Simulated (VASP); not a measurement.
Write the native input for VASP 6.6.1 that does the following.

```
Task                   : relaxation of cell and atoms
Functional             : PBE
Potentials or basis    : VASP PAW PBE potentials, release 64 (Zn, Au)
Cutoff                 : 600 eV
k mesh                 : 18 × 18 × 18
Occupations            : gaussian, width 0.1 eV
Spin                   : no spin polarisation
Dipole correction      : no
Further INCAR settings : ALGO = Fast; EDIFF = 1e-07; IBRION = 2; EDIFFG = -0.01; NSW = 100; ISIF = 3
```

The structure of ZnAu lies in POSCAR:

```
ZnAu
1.0
    3.1905344127      0.0000000000      0.0000000000
    0.0000000000      3.1905344127      0.0000000000
    0.0000000000      0.0000000000      3.1905344127
Zn Au
1 1
Direct
    0.5000000000      0.5000000000      0.5000000000
    0.0000000000      0.0000000000      0.0000000000
```

The input as run:

INCAR

```
PREC = Accurate ; ENCUT = 600
EDIFF = 1E-7 ; ISMEAR = 0
SIGMA = 0.1 ; LREAL = F
LASPH = T ; NELM = 80
ALGO = Fast ; ISIF = 3
LWAVE = F ; LCHARG = F
GGA = PE ; IBRION = 2
NSW = 100 ; EDIFFG = -0.01
```

KPOINTS

```
regular mesh
0
Gamma
  18 18 18
```

Potentials or basis: VASP PAW PBE potentials, release 64 (Zn, Au).

Command:

```console
$ cat potpaw_PBE.64/Zn/POTCAR potpaw_PBE.64/Au/POTCAR > POTCAR
$ mpirun -np 1 vasp_std > vasp.out
```

Results of the run:

```
Relaxed volume                        : 16.20 Å³/atom
Relaxed cell                          : a = 3.188 Å, b = 3.188 Å, c = 3.188 Å, α = 90.00°, β = 90.00°, γ = 90.00°
Space group after relaxing (to 0.1 Å) : Pm-3m (No. 221)
Energy gained by relaxing             : 0.0 meV/atom
Ionic steps                           : 3
Pressure after relaxing               : 0.0 GPa
Band gap on the k mesh                : zero (an odd number of electrons rules out a gap without spin polarisation)
```

Caveat: spin-orbit coupling is left out, which moves the levels of the heavy elements.

Wall time 2 min on 1 thread of Intel(R) Xeon(R) 6975P-C (Granite Rapids) (shared host), peak memory 0.29 GiB.
